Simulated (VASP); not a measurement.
# CrO2 (R3m) in VASP: single point with PBEsol

Aim: the single point of CrO2 with PBEsol.

All numbers are computed with VASP 6.6.1; they aren't measurements. Logs are shortened: lines on timing, memory, paths and dates and some standing lists are left out, and cuts for length are marked.

## 1. The cell of the first run

The structure is trigonal, space group R3m (No. 160). Conventional cell: a = 2.588 Å, b = 2.588 Å, c = 15.921 Å, α = 90.00°, β = 90.00°, γ = 120.00°. Cr (site symmetry 3m) has 6 O at 1.88 Å and 6 Cr at 2.59 Å within 2.6 Å. Within 2.6 Å of O (site symmetry 3m) lie 3 Cr at 1.88 Å and 7 O at 2.30 to 2.59 Å. Within 2.6 Å of O (site symmetry 3m) lie 3 Cr at 1.88 Å and 7 O at 2.30 to 2.59 Å.

## 2. Single point, PBEsol

Contents of INCAR:

```
SYSTEM = CrO2
PREC     = Accurate       ! precision mode
ENCUT    = 700            ! plane-wave cutoff, eV
EDIFF    = 1E-6           ! SCF threshold, eV
ISMEAR   = 0              ! smearing method
SIGMA    = 0.1            ! smearing width, eV
LREAL    = .False.        ! projectors in reciprocal space
LASPH    = .True.         ! aspherical terms in the spheres
NELM     = 120            ! most SCF steps
ALGO     = Normal         ! electronic algorithm
ISIF     = 2              ! what is computed and relaxed
LWAVE    = .False.        ! write WAVECAR
LCHARG   = .False.        ! write CHGCAR
GGA      = PS             ! functional
NBANDS   = 20             ! bands
GGA_COMPAT= .False.
```

Contents of KPOINTS:

```
regular mesh
0
Gamma
  12 12 12
  0 0 0
```

Contents of POSCAR:

```
CrO2
1.0
    1.2937806441      0.7469646032      5.3068861760
   -1.2937806441      0.7469646032      5.3068861760
    0.0000000000     -1.4939292064      5.3068861760
Cr O
1 2
Direct
    0.0006784620      0.0006784620      0.0006784620
    0.4061473754      0.4061473754      0.4061473754
    0.2618741626      0.2618741626      0.2618741626
```

Potentials or basis: VASP PAW PBE potentials, release 64 (Cr_sv, O).

The run is started by

```console
$ cat potpaw_PBE.64/Cr_sv/POTCAR potpaw_PBE.64/O/POTCAR > POTCAR
$ mpirun -np 1 vasp_std > vasp.out
```

OUTCAR:

```text
SYSTEM = CrO2
   PREC = Accurate
   ENCUT = 700
   EDIFF = 1E-6
   ISMEAR = 0
   LREAL = .False.
   LASPH = .True.
   NELM = 120
   ISIF = 2
   GGA = PS

 ion  position               nearest neighbor table
   1  0.001  0.001  0.001-   2 1.88   2 1.88   2 1.88   3 1.88   3 1.88   3 1.88
   2  0.406  0.406  0.406-   1 1.88   1 1.88   1 1.88
   3  0.262  0.262  0.262-   1 1.88   1 1.88   1 1.88

  LATTYP: Found a trigonal (rhomboedric) cell.
 ALAT       =     5.5131538486
 COS(alpha) =     0.8898584787

  Lattice vectors:

 A1 = (   1.2937806441,   0.7469646032,   5.3068861760)
 A2 = (  -1.2937806441,   0.7469646032,   5.3068861760)
 A3 = (   0.0000000000,  -1.4939292064,   5.3068861760)

Analysis of symmetry for initial positions (statically):
=====================================================================
 Subroutine PRICEL returns:
 Original cell was already a primitive cell.

 Routine SETGRP: Setting up the symmetry group for a
 trigonal (rhombohedral) supercell.

 Subroutine GETGRP returns: Found  6 space group operations
 (whereof  6 operations were pure point group operations)
 out of a pool of 12 trial point group operations.

The static configuration has the point symmetry C_3v.

Analysis of symmetry for dynamics (positions and initial velocities):
=====================================================================
 Subroutine PRICEL returns:
 Original cell was already a primitive cell.

 Routine SETGRP: Setting up the symmetry group for a
 trigonal (rhombohedral) supercell.

 Subroutine GETGRP returns: Found  6 space group operations
 (whereof  6 operations were pure point group operations)
 out of a pool of 12 trial point group operations.

The dynamic configuration has the point symmetry C_3v.

 Subroutine INISYM returns: Found  6 space group operations
 (whereof  6 operations are pure point group operations),
 and found     1 'primitive' translations

----------------------------------------------------------------------------------------

                                     Primitive cell

  volume of cell :      30.7717

  direct lattice vectors                    reciprocal lattice vectors
     1.293780644  0.746964603  5.306886176     0.386464276  0.223125254  0.062811472
    -1.293780644  0.746964603  5.306886176    -0.386464276  0.223125254  0.062811472
     0.000000000 -1.493929206  5.306886176     0.000000000 -0.446250508  0.062811472

  length of vectors
     5.513153849  5.513153849  5.513153849     0.450649306  0.450649306  0.450649306

  position of ions in fractional coordinates (direct lattice)
     0.000678462  0.000678462  0.000678462
     0.406147375  0.406147375  0.406147375
     0.261874163  0.261874163  0.261874163

  ion indices of the primitive-cell ions
   primitive index   ion index
                 1           1
                 2           2
                 3           3

----------------------------------------------------------------------------------------

 KPOINTS: regular mesh

Automatic generation of k-mesh.
 Grid dimensions read from file:
 generate k-points for:   12   12   12

 Generating k-lattice:

  Cartesian coordinates                     Fractional coordinates (reciprocal lattice)
     0.032205356  0.018593771  0.005234289     0.083333333  0.000000000  0.000000000
    -0.032205356  0.018593771  0.005234289     0.000000000  0.083333333  0.000000000
     0.000000000 -0.037187542  0.005234289     0.000000000  0.000000000  0.083333333

  Length of vectors
     0.037554109  0.037554109  0.037554109

  Shift w.r.t. Gamma in fractional coordinates (k-lattice)
     0.000000000  0.000000000  0.000000000

 Subroutine IBZKPT returns following result:
 ===========================================

 Found    189 irreducible k-points:

 Following reciprocal coordinates:
            Coordinates               Weight
  0.000000  0.000000  0.000000      1.000000
  0.083333 -0.000000  0.000000      6.000000
  0.166667  0.000000  0.000000      6.000000
  0.250000 -0.000000  0.000000      6.000000
  0.333333 -0.000000  0.000000      6.000000
  0.416667 -0.000000  0.000000      6.000000
[... 16 lines left out ...]
  0.500000  0.166667  0.000000     12.000000
 -0.416667  0.166667 -0.000000     12.000000
 [... further k-points ...]
   k-points           NKPTS =    189   k-points in BZ     NKDIM =    189   number of bands    NBANDS=     20
   number of dos      NEDOS =    301   number of ions     NIONS =      3
   total plane-waves  NPLWV = 110592
   dimension x,y,z NGX =    48 NGY =   48 NGZ =   48
   dimension x,y,z NGXF=    96 NGYF=   96 NGZF=   96
   ions per type =               1   2
   NGX,Y,Z   is equivalent  to a cutoff of  14.47, 14.47, 14.47 a.u.
   NGXF,Y,Z  is equivalent  to a cutoff of  28.95, 28.95, 28.95 a.u.
 SYSTEM =  CrO2
   PREC   = accura    normal or accurate (medium, high low for compatibility)
   ISTART =      0    job   : 0-new  1-cont  2-samecut
   ICHARG =      2    charge: 1-file 2-atom 10-const
   ISPIN  =      1    spin polarized calculation?
   LNONCOLLINEAR =      F non collinear calculations
   LSORBIT =      F    spin-orbit coupling
   LASPH  =      T    aspherical Exc in radial PAW
   ENCUT  =  700.0 eV  51.45 Ry    7.17 a.u.  11.89 11.89 11.89*2*pi/ulx,y,z
   NELM   =    120;   NELMIN=  2; NELMDL= -5     # of ELM steps
   EDIFF  = 0.1E-05   stopping-criterion for ELM
   LREAL  =      F    real-space projection
   EDIFFG = 0.1E-04   stopping-criterion for IOM
   NSW    =      0    number of steps for IOM
   IBRION =     -1    ionic relax: 0-MD 1-quasi-New 2-CG
   NFREE  =      0    steps in history (QN), initial steepest desc. (CG)
   ISIF   =      2    stress and relaxation
   ISYM   =      2    0-nonsym 1-usesym 2-fastsym
   POTIM  = 0.5000    time-step for ionic-motion
   TEBEG  =    0.0;   TEEND  =   0.0 temperature during run
   PSTRESS=    0.0 pullay stress
   NELECT =      26.0000    total number of electrons
   NUPDOWN=      -1.0000    fix difference up-down
   EMIN   =  10.00;   EMAX   =-10.00  energy-range for DOS
   EFERMI =   0.00;   METHOD = LEGACY
   ISMEAR =     0;   SIGMA  =   0.10  broadening in eV -4-tet -1-fermi 0-gaus
   EFERMI_NEDOS =   21; number of points for ismear=-14 and -15
   IALGO  =     38    algorithm
   IMIX   =      4    mixing-type and parameters
     AMIX     =   0.40;   BMIX     =  1.00
     AMIX_MAG =   1.60;   BMIX_MAG =  1.00
  volume/ion in A,a.u.               =      10.26        69.22
  Fermi-wavevector in a.u.,A,eV,Ry     =   1.547683  2.924697 32.590349  2.395323
  Thomas-Fermi vector in A             =   2.652741
   LORBIT       =      0    0 simple, 1 ext, 2 COOP (PROOUT), +10 PAW based schemes
   GGA     = PS    functional components
   LHFCALC =     F    Hartree Fock is set to
   AEXX    =    0.0000 exact exchange contribution
   IVDW    =     0    specifies the selected vdW correction
   LEPSILON=     F    determine dielectric tensor
   LRPA    =     F    only Hartree local field effects (RPA)
 non-spin polarized calculation
 Gauss-broadening in eV      SIGMA  =   0.10
  energy-cutoff  :      700.00
  volume of cell :       30.77
 maximum number of plane-waves:      1324
   NGX = 23   NGY = 23   NGZ = 23

 number of electron      26.0000000 magnetization

 Free energy of the ion-electron system (eV)
  ---------------------------------------------------
  ext. energy  EPLUGINS =         0.00000000
  ---------------------------------------------------
  free energy    TOTEN  =       -26.31360169 eV

  energy without entropy =      -26.31352641  energy(sigma->0) =      -26.31356405

 E-fermi :   5.9426     XC(G=0): -11.3067

 val. band max:        5.8441708259   @ k =   0.5000   0.5000   0.5000
 cond. band min:       6.1128675101   @ k =  -0.3333   0.3333   0.0000
 fundamental gap:      0.2686966842
 Fermi energy:         5.9426328472

 k-point     1 :       0.0000    0.0000    0.0000
  band No.  band energies     occupation
      1     -67.1490      2.00000
      2     -38.5661      2.00000
      3     -38.2968      2.00000
      4     -38.2968      2.00000
      5     -15.0912      2.00000
      6     -13.1295      2.00000
[... 12 lines left out ...]
     19      16.4817      0.00000
     20      18.5701      0.00000

 k-point     2 :       0.0833   -0.0000    0.0000
  band No.  band energies     occupation
      1     -67.1413      2.00000
      2     -38.5559      2.00000
      3     -38.3456      2.00000
      4     -38.3072      2.00000
      5     -14.9820      2.00000
      6     -13.1085      2.00000
[... 12 lines left out ...]
     19      16.6147      0.00000
     20      18.9850      0.00000

 k-point     3 :       0.1667    0.0000    0.0000
  band No.  band energies     occupation
      1     -67.1201      2.00000
      2     -38.5276      2.00000
      3     -38.4775      2.00000
      4     -38.3353      2.00000
      5     -14.6798      2.00000
      6     -13.0493      2.00000
[... 12 lines left out ...]
     19      16.9690      0.00000
     20      20.0196      0.00000

 k-point     4 :       0.2500   -0.0000    0.0000
  band No.  band energies     occupation
      1     -67.0911      2.00000
      2     -38.6548      2.00000
      3     -38.4890      2.00000
      4     -38.3735      2.00000
      5     -14.2561      2.00000
      6     -12.9639      2.00000
[... 12 lines left out ...]
     19      17.4139      0.00000
     20      21.1987      0.00000

 k-point     5 :       0.3333   -0.0000    0.0000
  band No.  band energies     occupation
      1     -67.0619      2.00000
      2     -38.8289      2.00000
      3     -38.4501      2.00000
      4     -38.4114      2.00000
      5     -13.8174      2.00000
      6     -12.8725      2.00000
[... 12 lines left out ...]
     19      17.8517      0.00000
     20      21.8844      0.00000
[... 353 lines left out ...]
      6     -12.9248      2.00000
[... 12 lines left out ...]
     19      17.5173      0.00000
     20      22.0018      0.00000

 k-point    22 :       0.4167    0.1667    0.0000
  band No.  band energies     occupation
      1     -67.0512      2.00000
      2     -38.8280      2.00000
      3     -38.4921      2.00000
      4     -38.4359      2.00000
      5     -13.6507      2.00000
      6     -12.8356      2.00000
[... 12 lines left out ...]
     19      17.9392      0.00000
     20      22.5221      0.00000

 k-point    23 :       0.5000    0.1667    0.0000
  band No.  band energies     occupation
      1     -67.0326      2.00000
      2     -38.9120      2.00000
      3     -38.5418      2.00000
      4     -38.4111      2.00000
      5     -13.3653      2.00000
      6     -12.7629      2.00000
[... 12 lines left out ...]
     19      18.8213      0.00000
     20      21.7267      0.00000

 k-point    24 :      -0.4167    0.1667   -0.0000
  band No.  band energies     occupation
      1     -67.0258      2.00000
      2     -38.9423      2.00000
      3     -38.5603      2.00000
      4     -38.4020      2.00000
      5     -13.2615      2.00000
      6     -12.7325      2.00000
[... 12 lines left out ...]
     19      19.7122      0.00000
     20      20.6730      0.00000

 [... further k-points ...]

------------------------ aborting loop because EDIFF is reached ----------------------------------------

  FORCE on cell =-STRESS in cart. coord.  units (eV):
  Direction    XX          YY          ZZ          XY          YZ          ZX
  --------------------------------------------------------------------------------------
  -------------------------------------------------------------------------------------
  Total        0.0234318      0.0234318      0.0711742      0.0000000      0.0000000     -0.0000000
  in kB        1.2200127      1.2200127      3.7057980      0.0000000      0.0000000     -0.0000000
  external PRESSURE =       2.0486078 kB  Pullay stress =       0.0000000 kB

 VOLUME and BASIS-vectors are now :
 -----------------------------------------------------------------------------
  energy-cutoff  :      700.00
  volume of cell :       30.77
      direct lattice vectors                 reciprocal lattice vectors
     1.293780644  0.746964603  5.306886176     0.386464276  0.223125254  0.062811472
    -1.293780644  0.746964603  5.306886176    -0.386464276  0.223125254  0.062811472
     0.000000000 -1.493929206  5.306886176     0.000000000 -0.446250508  0.062811472

 POSITION                                       TOTAL-FORCE (eV/Angst)
 -----------------------------------------------------------------------------------
      0.00000      0.00000      0.01080         0.000000      0.000000     -0.001219
      0.00000      0.00000      6.46613         0.000000      0.000000      0.026872
      0.00000      0.00000      4.16921         0.000000     -0.000000     -0.025652
 -----------------------------------------------------------------------------------
    total drift:                                0.000000     -0.000000      0.000557

  FREE ENERGIE OF THE ION-ELECTRON SYSTEM (eV)
  ---------------------------------------------------
  free  energy   TOTEN  =       -26.3136016878 eV

  energy  without entropy=      -26.3135264076  energy(sigma->0) =      -26.31356405
```

Run time: 6 min. Hardware: 1 thread of Intel Xeon 6975P-C (Granite Rapids), shared host; peak memory 0.43 GiB.

Results:

* Free energy: -26.3136 eV
* Pressure: 0.2 GPa
* Largest force: 0.027 eV/Å
* Band gap on the k mesh: 0.27 eV (least direct gap 1.52 eV)

Forces on the atoms (eV/Å):
```
Cr   0.000  0.000 -0.001
O    0.000  0.000  0.027
O    0.000  0.000 -0.026
```

Caveat: the PAW data sets were made with another functional, which shifts forces and pressure a little; the run has no spin polarisation.
